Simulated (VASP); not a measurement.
# Sc (Im-3m) in VASP: a series of runs

Runs on Sc. Level: PBE. Tasks: single point.

All numbers are computed with VASP 6.6.1; they aren't measurements. Logs are shortened: lines on timing, memory, paths and dates and some standing lists are left out, and cuts for length are marked.

### Step 1. The cell of the first run

The structure is cubic, space group Im-3m (No. 229). The conventional cell has a = 3.653 Å, b = 3.653 Å, c = 3.653 Å, α = 90.00°, β = 90.00°, γ = 90.00°. Sc (site symmetry m-3m) has 14 Sc at 3.16 to 3.65 Å within 4.2 Å.

### Step 2. Single point, PBE (volume scaled by 0.98)

File INCAR:

```
SYSTEM = Sc
PREC = Accurate ; ENCUT = 500
EDIFF = 1E-6 ; ISMEAR = -1
SIGMA = 0.05 ; LREAL = .False.
LASPH = .True. ; NELM = 120
ALGO = Normal ; ISIF = 2
LWAVE = .False. ; LCHARG = .True.
GGA = PE ; LELF = .True.
LVHAR = .True. ; NBANDS = 12
GGA_COMPAT = .False.
```

File KPOINTS:

```
Automatic mesh
0
Gamma
  13 13 13
  0 0 0
```

File POSCAR:

```
Sc
1.0
   -1.8263842731      1.8263842731      1.8263842731
    1.8263842731     -1.8263842731      1.8263842731
    1.8263842731      1.8263842731     -1.8263842731
Sc
1
Direct
    0.0000000000      0.0000000000      0.0000000000
```

Potentials or basis: VASP PAW PBE potentials, release 64 (Sc_sv).

Command:

```
$ cat potpaw_PBE.64/Sc_sv/POTCAR > POTCAR
$ mpirun -np 1 vasp_std > vasp.out
```

OUTCAR:

```text
SYSTEM = Sc
   PREC = Accurate
   ENCUT = 500
   EDIFF = 1E-6
   ISMEAR = -1
   LREAL = .False.
   LASPH = .True.
   NELM = 120
   ISIF = 2
   GGA = PE

 ion  position               nearest neighbor table
   1  0.000  0.000  0.000-

  LATTYP: Found a body centered cubic cell.
 ALAT       =     3.6527685462

  Lattice vectors:

 A1 = (  -1.8263842731,   1.8263842731,   1.8263842731)
 A2 = (   1.8263842731,  -1.8263842731,   1.8263842731)
 A3 = (   1.8263842731,   1.8263842731,  -1.8263842731)

Analysis of symmetry for initial positions (statically):
=====================================================================
 Subroutine PRICEL returns:
 Original cell was already a primitive cell.

 Routine SETGRP: Setting up the symmetry group for a
 body centered cubic supercell.

 Subroutine GETGRP returns: Found 48 space group operations
 (whereof 48 operations were pure point group operations)
 out of a pool of 48 trial point group operations.

The static configuration has the point symmetry O_h .

Analysis of symmetry for dynamics (positions and initial velocities):
=====================================================================
 Subroutine PRICEL returns:
 Original cell was already a primitive cell.

 Routine SETGRP: Setting up the symmetry group for a
 body centered cubic supercell.

 Subroutine GETGRP returns: Found 48 space group operations
 (whereof 48 operations were pure point group operations)
 out of a pool of 48 trial point group operations.

The dynamic configuration has the point symmetry O_h .

 Subroutine INISYM returns: Found 48 space group operations
 (whereof 48 operations are pure point group operations),
 and found     1 'primitive' translations

----------------------------------------------------------------------------------------

                                     Primitive cell

  volume of cell :      24.3689

  direct lattice vectors                    reciprocal lattice vectors
    -1.826384273  1.826384273  1.826384273     0.000000000  0.273764950  0.273764950
     1.826384273 -1.826384273  1.826384273     0.273764950  0.000000000  0.273764950
     1.826384273  1.826384273 -1.826384273     0.273764950  0.273764950  0.000000000

  length of vectors
     3.163390355  3.163390355  3.163390355     0.387162106  0.387162106  0.387162106

[... 77 lines left out ...]
   NELM   =    120;   NELMIN=  2; NELMDL= -5     # of ELM steps
   EDIFF  = 0.1E-05   stopping-criterion for ELM
   LREAL  =      F    real-space projection
   EDIFFG = 0.1E-04   stopping-criterion for IOM
   NSW    =      0    number of steps for IOM
   IBRION =     -1    ionic relax: 0-MD 1-quasi-New 2-CG
   NFREE  =      0    steps in history (QN), initial steepest desc. (CG)
   ISIF   =      2    stress and relaxation
   ISYM   =      2    0-nonsym 1-usesym 2-fastsym
   POTIM  = 0.5000    time-step for ionic-motion
   TEBEG  =    0.0;   TEEND  =   0.0 temperature during run
   PSTRESS=    0.0 pullay stress
   NELECT =      11.0000    total number of electrons
   NUPDOWN=      -1.0000    fix difference up-down
   EMIN   =  10.00;   EMAX   =-10.00  energy-range for DOS
   EFERMI =   0.00;   METHOD = LEGACY
   ISMEAR =    -1;   SIGMA  =   0.05  broadening in eV -4-tet -1-fermi 0-gaus
   EFERMI_NEDOS =   21; number of points for ismear=-14 and -15
   IALGO  =     38    algorithm
   IMIX   =      4    mixing-type and parameters
     AMIX     =   0.40;   BMIX     =  1.00
     AMIX_MAG =   1.60;   BMIX_MAG =  1.00
  volume/ion in A,a.u.               =      24.37       164.45
  Fermi-wavevector in a.u.,A,eV,Ry     =   1.255819  2.373153 21.457480  1.577080
  Thomas-Fermi vector in A             =   2.389557
   LORBIT       =      0    0 simple, 1 ext, 2 COOP (PROOUT), +10 PAW based schemes
   GGA     = PE    functional components
   LHFCALC =     F    Hartree Fock is set to
   AEXX    =    0.0000 exact exchange contribution
   IVDW    =     0    specifies the selected vdW correction
   LEPSILON=     F    determine dielectric tensor
   LRPA    =     F    only Hartree local field effects (RPA)
 non-spin polarized calculation
  energy-cutoff  :      500.00
  volume of cell :       24.37
 maximum number of plane-waves:       632
   NGX = 11   NGY = 11   NGZ = 11

 number of electron      11.0000004 magnetization

 Free energy of the ion-electron system (eV)
  ---------------------------------------------------
  ext. energy  EPLUGINS =         0.00000000
  ---------------------------------------------------
  free energy    TOTEN  =        -6.15320149 eV

  energy without entropy =       -6.13239053  energy(sigma->0) =       -6.14279601

 E-fermi :   3.8654     XC(G=0):  -9.9279

 val. band max:        3.8640124617   @ k =   0.2308   0.1538   0.1538
 cond. band min:       3.8699660399   @ k =   0.3077   0.1538   0.0769
 fundamental gap:      0.0059535782
 Fermi energy:         3.8654043617

 k-point     1 :       0.0000    0.0000    0.0000
  band No.  band energies     occupation
      1     -45.7013      2.00000
      2     -24.1026      2.00000
      3     -24.1026      2.00000
      4     -24.1026      2.00000
      5      -1.3989      2.00000
      6       5.3276      0.00000
      7       5.3276      0.00000
      8       5.3276      0.00000
      9       6.7521      0.00000
     10       6.7521      0.00000
     11      18.0402      0.00000
     12      18.0402      0.00000
[... 331 lines left out ...]
 k-point    24 :       0.2308    0.0769    0.0769
  band No.  band energies     occupation
      1     -45.6532      2.00000
      2     -24.3922      2.00000
      3     -24.1902      2.00000
      4     -24.1238      2.00000
      5       1.0581      2.00000
      6       4.2567      0.00080
      7       4.3308      0.00018
      8       6.6719      0.00000
      9       6.9126      0.00000
     10       7.3594      0.00000
     11      13.6192      0.00000
     12      15.2075      0.00000

 [... further k-points ...]
[... 5 lines left out ...]
  --------------------------------------------------------------------------------------
  -------------------------------------------------------------------------------------
  Total        0.1730979      0.1730979      0.1730979      0.0000000      0.0000000      0.0000000
  in kB       11.3806199     11.3806199     11.3806199      0.0000000      0.0000000      0.0000000
  external PRESSURE =      11.3806199 kB  Pullay stress =       0.0000000 kB

 VOLUME and BASIS-vectors are now :
 -----------------------------------------------------------------------------
  energy-cutoff  :      500.00
  volume of cell :       24.37
      direct lattice vectors                 reciprocal lattice vectors
    -1.826384273  1.826384273  1.826384273     0.000000000  0.273764950  0.273764950
     1.826384273 -1.826384273  1.826384273     0.273764950  0.000000000  0.273764950
     1.826384273  1.826384273 -1.826384273     0.273764950  0.273764950  0.000000000

 POSITION                                       TOTAL-FORCE (eV/Angst)
 -----------------------------------------------------------------------------------
      0.00000      0.00000      0.00000         0.000000      0.000000      0.000000
 -----------------------------------------------------------------------------------
    total drift:                                0.000000      0.000000      0.000000

  FREE ENERGIE OF THE ION-ELECTRON SYSTEM (eV)
  ---------------------------------------------------
  free  energy   TOTEN  =        -6.1532014855 eV

  energy  without entropy=       -6.1323905342  energy(sigma->0) =       -6.14279601
```

stdout:

```text
POSCAR found type information on POSCAR Sc
 POSCAR found :  1 types and       1 ions
 scaLAPACK will be used
 LDA part: xc-table for (Slater+PW92), standard interpolation
 POSCAR, INCAR and KPOINTS ok, starting setup
 FFT: planning ... GRIDC
 FFT: planning ... GRID_SOFT
 FFT: planning ... GRID
 WAVECAR not read
 entering main loop
```

Wall time 13 s (1 thread of Intel Xeon 6975P-C (Granite Rapids), shared host); peak memory 0.14 GiB.

Results:

| Property | Result |
| --- | --- |
| Free energy | -6.1532 eV |
| Pressure | 1.1 GPa |

Levels at points of the mesh, in eV from the Fermi level:
```
           k point  band 2  band 3  band 4  band 5  band 6  band 7  band 8  band 9
(0.00, 0.00, 0.00)  -27.97  -27.97  -27.97   -5.26    1.46    1.46    1.46    2.89
```

### Step 3. Single point, PBE (volume scaled by 1.02)

File INCAR:

```
  PREC = Accurate
  ENCUT = 500
  EDIFF = 1E-6
  ISMEAR = -1
  SIGMA = 0.05
  LREAL = False
  LASPH = True
  NELM = 120
  ALGO = Normal
  ISIF = 2
  LWAVE = False
  LCHARG = False
  GGA = PE
  NBANDS = 12
  GGA_COMPAT = False
```

File KPOINTS:

```
Automatic mesh
0
Gamma
  13 13 13
```

File POSCAR:

```
Sc
1.0
   -1.8509024239      1.8509024239      1.8509024239
    1.8509024239     -1.8509024239      1.8509024239
    1.8509024239      1.8509024239     -1.8509024239
Sc
1
Direct
    0.0000000000      0.0000000000      0.0000000000
```

Potentials or basis: VASP PAW PBE potentials, release 64 (Sc_sv).

Command:

```
$ cat potpaw_PBE.64/Sc_sv/POTCAR > POTCAR
$ mpirun -np 1 vasp_std > vasp.out
```

It used 7.2 s of CPU time on 1 thread of Intel(R) Xeon(R) 6975P-C (Granite Rapids), with other jobs on the host.

Results (log left out):

```yaml
Free_energy: -6.1539 eV
Pressure: -1.0 GPa
```

Levels at points of the mesh, in eV from the Fermi level:
| k point | band 3 | band 4 | band 5 | band 6 | band 7 | band 8 |
| --- | --- | --- | --- | --- | --- | --- |
| (0.00, 0.00, 0.00) | -28.09 | -28.09 | -5.18 | 1.41 | 1.41 | 1.41 |
